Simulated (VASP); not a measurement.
# H3C2N in VASP: a series of runs, part 2 of 2

VASP 6.6.1. Earlier steps stand in the parts before.

### 3 Single point, PBE+D3(BJ)

The input, INCAR:

```
PREC     = Accurate       # precision mode
ENCUT    = 520            # plane-wave cutoff, eV
EDIFF    = 1E-6           # SCF threshold, eV
ISMEAR   = -1             # smearing method
SIGMA    = 0.02           # smearing width, eV
LREAL    = Auto         
LASPH    = True           # aspherical terms in the spheres
NELM     = 120            # most SCF steps
ALGO     = Normal         # electronic algorithm
ISIF     = 2              # what is computed and relaxed
LWAVE    = False          # write WAVECAR
LCHARG   = True           # write CHGCAR
GGA      = PE             # functional
IVDW     = 12             # dispersion correction
LELF     = True           # ELF
LVHAR    = True         
NBANDS   = 72             # bands
GGA_COMPAT= False
```

The input, KPOINTS:

```
regular mesh
0
Gamma
  1 1 1
```

The input, POSCAR:

```
H3C2N
1.0
    8.0517480000      0.0000000000      0.0000000000
    0.0000000000      8.0517480000      0.0000000000
    0.0000000000      0.0000000000      8.0517480000
C N H
12 6 18
Direct
    0.0466979344      0.8591550555      0.5205950310
    0.1382184341      0.7451549651      0.6274662347
    0.7106034615      0.7659082227      0.9149069246
    0.8394077907      0.8496043344      1.0186980517
    0.5261838796      0.6015960758      0.4376937778
    0.5932624816      0.5046233439      0.5885926882
    0.4493185827      0.1007731489      0.7948336187
    0.3423728611      0.2030118181      0.6955632491
    0.1300587152      0.4788525423      0.1519794211
    0.0045952755      0.3700438712      0.2227218239
    0.5212160142      0.0750396063      0.2674574515
    0.6198529810      0.0678113622      0.4159966258
    0.1931257660      0.6543920649      0.7159439168
    0.9564879576      0.8888007921      1.1051885876
    0.6150589909      0.4074643171      0.6965319829
    0.2616698883      0.2853169275      0.6006521814
   -0.1098022442      0.3067781058      0.2752570001
    0.7047538000      0.0554662168      0.5415097442
   -0.0701586786      0.9168692314      0.5771541782
    0.1392616858      0.9446520184      0.4682834088
    0.0089297380      0.7680568244      0.4288633971
    0.7317044696      0.6286461027      0.9241968328
    0.5889155994      0.8014284600      0.9350391989
    0.6682896683      0.8038875534      0.7746516657
    0.5893751270      0.5623126804      0.3279908909
    0.3919645771      0.5736269938      0.4278822437
    0.5419195931      0.7317914073      0.4800448300
    0.5617910546      0.1775639277      0.8388489059
    0.3795573334      0.0776104766      0.9047476399
    0.5060640249     -0.0112770544      0.7365978170
    0.2092589087      0.4023225764      0.0702952949
    0.0887881737      0.5798740845      0.0777843519
    0.2239513706      0.5494583288      0.2410284077
    0.3973547111      0.0497780109      0.2525165964
    0.5533208441      0.2058062423      0.2074580576
    0.5582266112     -0.0250132021      0.1797746278
```

Potentials or basis: VASP PAW PBE potentials, release 64 (C, N, H).

Started as:

```console
$ cat potpaw_PBE.64/C/POTCAR potpaw_PBE.64/N/POTCAR potpaw_PBE.64/H/POTCAR > POTCAR
$ mpirun -np 1 vasp_gam > vasp.out
```

OUTCAR:

```text
PREC = Accurate
   ENCUT = 520
   EDIFF = 1E-6
   ISMEAR = -1
   LREAL = Auto
   LASPH = True
   NELM = 120
   ISIF = 2
   GGA = PE
   IVDW = 12
 IVDW          = 12

 ion  position               nearest neighbor table
   1  0.047  0.859  0.521-  21 1.08  20 1.10  19 1.14   2 1.46
   2  0.138  0.745  0.627-  13 1.11   1 1.46
   3  0.711  0.766  0.915-  23 1.03  22 1.12  24 1.22   4 1.49
   4  0.839  0.850  0.019-  14 1.21   3 1.49
   5  0.526  0.602  0.438-  25 1.07  26 1.11  27 1.11   6 1.54
   6  0.593  0.505  0.589-  15 1.18   5 1.54
   7  0.449  0.101  0.795-  29 1.06  30 1.11  28 1.15   8 1.43
   8  0.342  0.203  0.696-  16 1.20   7 1.43
   9  0.130  0.479  0.152-  32 1.06  31 1.10  33 1.19  10 1.45
  10  0.005  0.370  0.223-  17 1.13   9 1.45
  11  0.521  0.075  0.267-  34 1.02  36 1.11  35 1.19  12 1.44
  12  0.620  0.068  0.416-  18 1.22  11 1.44
  13  0.193  0.654  0.716-   2 1.11
  14  0.956  0.889  0.105-   4 1.21
  15  0.615  0.407  0.697-   6 1.18
  16  0.262  0.285  0.601-   8 1.20
  17  0.890  0.307  0.275-  10 1.13
[... 17 lines left out ...]
  35  0.553  0.206  0.207-  11 1.19
  36  0.558  0.975  0.180-  11 1.11

  LATTYP: Found a simple cubic cell.
 ALAT       =     8.0517480000

  Lattice vectors:

 A1 = (   8.0517480000,   0.0000000000,   0.0000000000)
 A2 = (   0.0000000000,   8.0517480000,   0.0000000000)
 A3 = (   0.0000000000,   0.0000000000,   8.0517480000)

Analysis of symmetry for initial positions (statically):
=====================================================================
 Subroutine PRICEL returns:
 Original cell was already a primitive cell.

 Routine SETGRP: Setting up the symmetry group for a
 simple cubic supercell.

 Subroutine GETGRP returns: Found  1 space group operations
 (whereof  1 operations were pure point group operations)
 out of a pool of 48 trial point group operations.

The static configuration has the point symmetry C_1 .

Analysis of symmetry for dynamics (positions and initial velocities):
=====================================================================
 Subroutine PRICEL returns:
 Original cell was already a primitive cell.

 Routine SETGRP: Setting up the symmetry group for a
 simple cubic supercell.

 Subroutine GETGRP returns: Found  1 space group operations
 (whereof  1 operations were pure point group operations)
 out of a pool of 48 trial point group operations.

The dynamic configuration has the point symmetry C_1 .

 Subroutine INISYM returns: Found  1 space group operations
 (whereof  1 operations are pure point group operations),
 and found     1 'primitive' translations

----------------------------------------------------------------------------------------

                                     Primitive cell

  volume of cell :     522.0000

  direct lattice vectors                    reciprocal lattice vectors
     8.051748000  0.000000000  0.000000000     0.124196634  0.000000000  0.000000000
     0.000000000  8.051748000  0.000000000     0.000000000  0.124196634  0.000000000
[... 99 lines left out ...]

  Shift w.r.t. Gamma in fractional coordinates (k-lattice)
     0.000000000  0.000000000  0.000000000

 Subroutine IBZKPT returns following result:
 ===========================================

 Found      1 irreducible k-points:

 Following reciprocal coordinates:
            Coordinates               Weight
  0.000000  0.000000  0.000000      1.000000
   k-points           NKPTS =      1   k-points in BZ     NKDIM =      1   number of bands    NBANDS=     72
   number of dos      NEDOS =    301   number of ions     NIONS =     36
   total plane-waves  NPLWV = 216000
   dimension x,y,z NGX =    60 NGY =   60 NGZ =   60
   dimension x,y,z NGXF=   120 NGYF=  120 NGZF=  120
   ions per type =              12   6  18
   NGX,Y,Z   is equivalent  to a cutoff of  12.39, 12.39, 12.39 a.u.
   NGXF,Y,Z  is equivalent  to a cutoff of  24.78, 24.78, 24.78 a.u.
 SYSTEM =  unknown system
   PREC   = accura    normal or accurate (medium, high low for compatibility)
   ISTART =      0    job   : 0-new  1-cont  2-samecut
   ICHARG =      2    charge: 1-file 2-atom 10-const
   ISPIN  =      1    spin polarized calculation?
   LNONCOLLINEAR =      F non collinear calculations
   LSORBIT =      F    spin-orbit coupling
   LASPH  =      T    aspherical Exc in radial PAW
   ENCUT  =  520.0 eV  38.22 Ry    6.18 a.u.  14.97 14.97 14.97*2*pi/ulx,y,z
   NELM   =    120;   NELMIN=  2; NELMDL= -5     # of ELM steps
   EDIFF  = 0.1E-05   stopping-criterion for ELM
   LREAL  =      T    real-space projection
   EDIFFG = 0.1E-04   stopping-criterion for IOM
   NSW    =      0    number of steps for IOM
   IBRION =     -1    ionic relax: 0-MD 1-quasi-New 2-CG
   NFREE  =      0    steps in history (QN), initial steepest desc. (CG)
   ISIF   =      2    stress and relaxation
   ISYM   =      2    0-nonsym 1-usesym 2-fastsym
   POTIM  = 0.5000    time-step for ionic-motion
   TEBEG  =    0.0;   TEEND  =   0.0 temperature during run
   PSTRESS=    0.0 pullay stress
   NELECT =      96.0000    total number of electrons
   NUPDOWN=      -1.0000    fix difference up-down
   EMIN   =  10.00;   EMAX   =-10.00  energy-range for DOS
   EFERMI =   0.00;   METHOD = LEGACY
   ISMEAR =    -1;   SIGMA  =   0.02  broadening in eV -4-tet -1-fermi 0-gaus
   EFERMI_NEDOS =   21; number of points for ismear=-14 and -15
   IALGO  =     38    algorithm
   IMIX   =      4    mixing-type and parameters
     AMIX     =   0.40;   BMIX     =  1.00
     AMIX_MAG =   1.60;   BMIX_MAG =  1.00
  volume/ion in A,a.u.               =      14.50        97.85
  Fermi-wavevector in a.u.,A,eV,Ry     =   0.930983  1.759303 11.792568  0.866729
  Thomas-Fermi vector in A             =   2.057429
   LORBIT       =      0    0 simple, 1 ext, 2 COOP (PROOUT), +10 PAW based schemes
   GGA     = PE    functional components
   LHFCALC =     F    Hartree Fock is set to
   AEXX    =    0.0000 exact exchange contribution
   IVDW    =    12    specifies the selected vdW correction
   LEPSILON=     F    determine dielectric tensor
   LRPA    =     F    only Hartree local field effects (RPA)
 non-spin polarized calculation
  energy-cutoff  :      520.00
  volume of cell :      522.00
 maximum number of plane-waves:      6999
 NGX is ok and might be reduce to    60

 number of electron      96.0000001 magnetization

 Free energy of the ion-electron system (eV)
  ---------------------------------------------------
  ext. energy  EPLUGINS =         0.00000000
  ---------------------------------------------------
  free energy    TOTEN  =      -217.34322817 eV

  energy without entropy =     -217.34322817  energy(sigma->0) =     -217.34322817

 E-fermi :  -3.5845     XC(G=0):  -6.2432

 val. band max:       -4.1362571740   @ k =   0.0000   0.0000   0.0000
 cond. band min:       1.1363242955   @ k =   0.0000   0.0000   0.0000
 fundamental gap:      5.2725814695
 Fermi energy:        -3.5845356318

 k-point     1 :       0.0000    0.0000    0.0000
  band No.  band energies     occupation
      1     -19.6821      2.00000
      2     -19.6516      2.00000
      3     -19.3220      2.00000
      4     -19.2955      2.00000
      5     -19.1878      2.00000
      6     -18.8072      2.00000
[... 52 lines left out ...]
     59       2.8840      0.00000
     60       3.3014      0.00000
 [bands above 60 left out]

------------------------ aborting loop because EDIFF is reached ----------------------------------------

 Edisp (eV)   -1.60375

 E8    (eV) :    -0.3816

  FORCE on cell =-STRESS in cart. coord.  units (eV):
  Direction    XX          YY          ZZ          XY          YZ          ZX
  --------------------------------------------------------------------------------------
  -------------------------------------------------------------------------------------
  Total      -3.66959    -3.94396    -7.12798    -1.36712    -3.27768   -13.84345
  in kB     -11.26309   -12.10522   -21.87794    -4.19612   -10.06021   -42.48978
  external pressure =      -15.08 kB  Pullay stress =        0.00 kB

 VOLUME and BASIS-vectors are now :
 -----------------------------------------------------------------------------
  energy-cutoff  :      520.00
  volume of cell :      522.00
      direct lattice vectors                 reciprocal lattice vectors
     8.051748000  0.000000000  0.000000000     0.124196634  0.000000000  0.000000000
     0.000000000  8.051748000  0.000000000     0.000000000  0.124196634  0.000000000
     0.000000000  0.000000000  8.051748000     0.000000000  0.000000000  0.124196634

 POSITION                                       TOTAL-FORCE (eV/Angst)
 -----------------------------------------------------------------------------------
      0.37600      6.91770      4.19170         0.082671     -0.654641      0.517544
      1.11290      5.99980      5.05220        -3.580118      5.237425     -3.548277
      5.72160      6.16690      7.36660         1.417324     -0.199453     -1.988081
      6.75870      6.84080      0.15055         2.608370      0.548424      1.021426
      4.23670      4.84390      3.52420         0.120602     -0.434751      3.272533
      4.77680      4.06310      4.73920        -1.043059     -1.137623     -0.564655
[... 28 lines left out ...]
      4.45520      1.65710      1.67040        -0.513266     -1.951050      0.567366
      4.49470      7.85035      1.44750         0.987581      0.404823      0.072077
 -----------------------------------------------------------------------------------
    total drift:                               -0.002694     -0.010549      0.009675

  FREE ENERGIE OF THE ION-ELECTRON SYSTEM (eV)
  ---------------------------------------------------
  free  energy   TOTEN  =      -218.9469783712 eV

  energy  without entropy=     -218.9469783712  energy(sigma->0) =     -218.94697837
```

It used 130 s of CPU time on 1 thread of Intel(R) Xeon(R) Processor (Emerald Rapids) (shared host).

What came out:

```yaml
Free_energy: -218.9470 eV
Pressure: -1.5 GPa
Largest_force: 7.507 eV/Å
Band_gap_on_the_k_mesh: 5.27 eV
Dispersion_energy_per_atom: -0.045 eV
```

Forces in eV/Å, atoms in the order of the input:
```
C    0.083 -0.655  0.518
C   -3.580  5.237 -3.548
C    1.417 -0.199 -1.988
C    2.608  0.548  1.021
C    0.121 -0.435  3.273
C   -1.043 -1.138 -0.565
C    1.754  0.801  0.750
C   -1.719  1.841 -3.432
C    2.705 -0.280  1.111
C    2.901  3.148 -1.176
C    3.478  1.967 -2.119
C    2.335 -1.036  4.853
N    3.332 -4.775  4.739
N   -3.662 -1.039 -2.602
N    0.419  2.069 -1.229
N    1.776 -2.177  2.375
N   -3.112 -2.034  1.309
N   -3.103  0.334 -4.784
H    1.412 -0.301 -0.402
H   -0.610  0.359 -0.129
H   -0.520  0.321 -1.025
H   -0.381  0.764 -0.272
H   -2.460  0.237  2.306
H    2.656 -0.470  1.520
H    0.698  0.113 -0.754
H    0.316 -0.050  0.244
H    0.023 -0.093 -0.909
H   -1.140 -0.580 -0.678
H   -0.533 -0.880  1.085
H   -0.855  0.580  0.030
H    0.044  0.166 -0.008
H   -1.082  0.620 -0.755
H   -1.610 -1.528 -0.685
H   -3.143  0.110  1.285
H   -0.513 -1.951  0.567
H    0.988  0.405  0.072
```

Levels at points of the mesh, in eV from the valence-band top:
| k point | band 44 | band 45 | band 46 | band 47 | band 48 | band 49 | band 50 | band 51 | band 52 | band 53 |
| --- | --- | --- | --- | --- | --- | --- | --- | --- | --- | --- |
| (0.00, 0.00, 0.00) | -0.59 | -0.52 | -0.46 | -0.24 | 0.00 | 5.27 | 5.60 | 5.96 | 6.01 | 6.10 |

Caveat: the k points lie up to 0.78 Å⁻¹ apart; the atoms stand as in a frame of molecular dynamics.
